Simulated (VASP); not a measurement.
SnO2, a slab with vacuum:

```
Sn O
1.0
     3.06210    0.00000    0.00000
    -1.53105    2.65185    0.00000
     0.00000    0.00000   28.88642
Sn O
1 2
Direct
  0.33333 0.66667 0.31157
  0.66667 0.33333 0.35337
  0.66667 0.33333 0.26976
```

Base run:

* Program: VASP 6.6.1
* Functional: PBE
* Potentials or basis: VASP PAW PBE potentials, release 64 (Sn_d, O)
* Cutoff: 520 eV
* k mesh: 9 × 9 × 1
* Occupations: gaussian, width 0.01 eV
* Spin: no spin polarisation

Its results: band gap on the k mesh 0.64 eV (least direct gap 1.36 eV); largest force 0.720 eV/Å.

The run is repeated on the same cell with these changes: functional from PBE to r2SCAN. What comes out?

Band gap on the k mesh 1.02 eV (least direct gap 1.75 eV); largest force 0.113 eV/Å.

Caveats: spin-orbit coupling is left out, which moves the levels of the heavy elements; the PAW data sets were made with another functional, which shifts forces and pressure a little (at least some runs).

A k mesh can miss the band edges.

Wall times with 3 atoms in the input: PBE single point, 54 s; r2SCAN single point, 3 min. They ran on one MPI rank of Intel Xeon 6975P-C (Granite Rapids). Launch command: `mpirun -np 1 vasp_std > vasp.out`. This isn't a like-for-like benchmark. The hosts were shared with other jobs, which can slow a run.
